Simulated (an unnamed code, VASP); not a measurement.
**One calculation of Ta2N, two programs**

```
CELL_PARAMETERS angstrom
3.09615 0.00000 0.00000
-1.54808 2.68135 0.00000
0.00000 0.00000 4.92115
ATOMIC_POSITIONS crystal
Ta 0.33333 0.66667 0.25289
Ta 0.66667 0.33333 0.74711
N 0.00000 0.00000 0.00000
```

Alike in both runs: task relaxation of cell and atoms; functional PBE; k mesh 15 × 15 × 8; occupations gaussian, width 0.1 eV; no spin polarisation.

|  | VASP | unnamed code |
| --- | --- | --- |
| version | VASP 6.6.1 | unnamed code |
| potentials or method | VASP PAW PBE potentials, release 64 (Ta_pv, N) | scalar-relativistic, plane waves, PAW |
| plane-wave cutoff (eV) | 600 | 420 |
| valence electrons in the cell | 27 | 31 |

```tsv
	VASP	unnamed code	unnamed code less VASP
gap on the k mesh at the Fermi level, each at its own relaxed structure (eV)	none	none	-
relaxed volume (Å³/atom)	13.57	13.55	-0.015
relaxed length of the cell vector where the two differ most in proportion (Å)	3.104	3.102	-0.0013
```

A gap of «none» marks a metal or a gap that the smearing closes. VASP's potentials hold 27 valence electrons a cell and the unnamed code's 31, so a difference there can come from the potentials and not from the codes.

Spin-orbit coupling is off throughout.

Cost of the runs:

|  | VASP | unnamed code |
| --- | --- | --- |
| wall time | not given | 18 s |
| run on | 1 core | 1 thread |
| processor | Intel Xeon 6975P-C (Granite Rapids) | not recorded |
| launch command | `mpirun -np 1 vasp_std > vasp.out` | `dft run input.yaml --threads 1 --pin off --max-ram 1331MiB --backend cpu --events-out ev --progress --plain --runs-dir out` |

Each run was timed once on a host shared with other jobs, which can slow it. The unnamed code's time covers its whole relaxation, of 6 steps. The unnamed code was a development build.
